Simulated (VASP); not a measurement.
A run of VASP 6.6.1 is set up as follows.

INCAR

```
PREC = Accurate
ENCUT = 600
EDIFF = 1E-6
ISMEAR = 0
SIGMA = 0.2
LREAL = F
LASPH = T
NELM = 200
ALGO = Normal
ISIF = 2
LWAVE = F
LCHARG = F
GGA = PE
NBANDS = 44
GGA_COMPAT = F
LMAXMIX = 6
```

The input KPOINTS:

```
Automatic mesh
0
Gamma
  3 3 3
```

POSCAR

```
La6N
1.0
    6.0575458167      0.0000000000      0.0000000000
    0.0000000000      6.0575458167      0.0000000000
    0.0000000000      0.0000000000      6.0575458167
La N
6 1
Direct
    0.7592201457      0.5000000000      0.0000000000
    0.2407798543      0.5000000000      0.0000000000
    0.0000000000      0.7592201457      0.5000000000
    0.0000000000      0.2407798543      0.5000000000
    0.5000000000      0.0000000000      0.7592201457
    0.5000000000      0.0000000000      0.2407798543
    0.0000000000      0.0000000000      0.0000000000
```

Potentials or basis: VASP PAW PBE potentials, release 64 (La, N).

Launch:

```console
$ cat potpaw_PBE.64/La/POTCAR potpaw_PBE.64/N/POTCAR > POTCAR
$ mpirun -np 1 vasp_std > vasp.out
```

Question: Estimate the band gap on the k mesh.

Answer: Zero (an odd number of electrons rules out a gap without spin polarisation).

Question: Predict the pressure.

Answer: 0.2 GPa.

Forces on the atoms (eV/Å):
```
La  -0.071  0.000  0.000
La   0.071  0.000  0.000
La   0.000 -0.071  0.000
La   0.000  0.071  0.000
La   0.000  0.000 -0.071
La   0.000  0.000  0.071
N    0.000  0.000  0.000
```

Caveat: spin-orbit coupling is left out, which moves the levels of the heavy elements.

Time and hardware: the PBE single point behind this (7 atoms in its input) needed 3.9 min of wall time on one MPI rank of Intel Xeon 8481C. The host was shared with other jobs, which can slow a run.
